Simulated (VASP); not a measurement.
Here is a VASP 6.6.1 calculation.

Contents of INCAR:

```
  ALGO = Normal
  DIPOL = 0.5 0.5 0.500
  EDIFF = 1E-6
  ENCUT = 400
  GGA = PE
  GGA_COMPAT = False
  IDIPOL = 3
  ISIF = 2
  ISMEAR = 0
  IVDW = 12
  LASPH = True
  LCHARG = True
  LDIPOL = True
  LELF = True
  LREAL = False
  LVACPOTAV = True
  LVHAR = True
  LWAVE = False
  NBANDS = 16
  NELM = 120
  NELMDL = -8
  PREC = Accurate
  SIGMA = 0.01
```

KPOINTS

```
k-points
0
Gamma
  9 9 1
```

POSCAR

```
InAs
1.0
    4.3970000000      0.0000000000      0.0000000000
   -2.1985000000      3.8079137004      0.0000000000
    0.0000000000      0.0000000000     28.0000000000
In As
1 1
Direct
    0.3333333333      0.6666666667      0.5153750000
    0.6666666667      0.3333333333      0.4846250000
```

Potentials or basis: VASP PAW PBE potentials, release 64 (In_d, As).

Command:

```bash
$ cat potpaw_PBE.64/In_d/POTCAR potpaw_PBE.64/As/POTCAR > POTCAR
$ mpirun -np 1 vasp_std > vasp.out
```

Task: Predict the dispersion energy per atom.

Result: -0.128 eV.

Task: Predict the band gap on the k mesh.

Result: 0.86 eV.

Task: What does it give for the largest force?

Result: 0.650 eV/Å.

Forces in eV/Å, atoms in the order of the input:
```
In   0.000  0.000 -0.650
As   0.000  0.000  0.650
```

Caveat: spin-orbit coupling is left out, which moves the levels of the heavy elements.

Run time: the PBE+D3(BJ) single point behind this (2 atoms in its input) took 75 s of wall time on one MPI rank of Intel Xeon 6975P-C (Granite Rapids). The host was shared with other jobs.
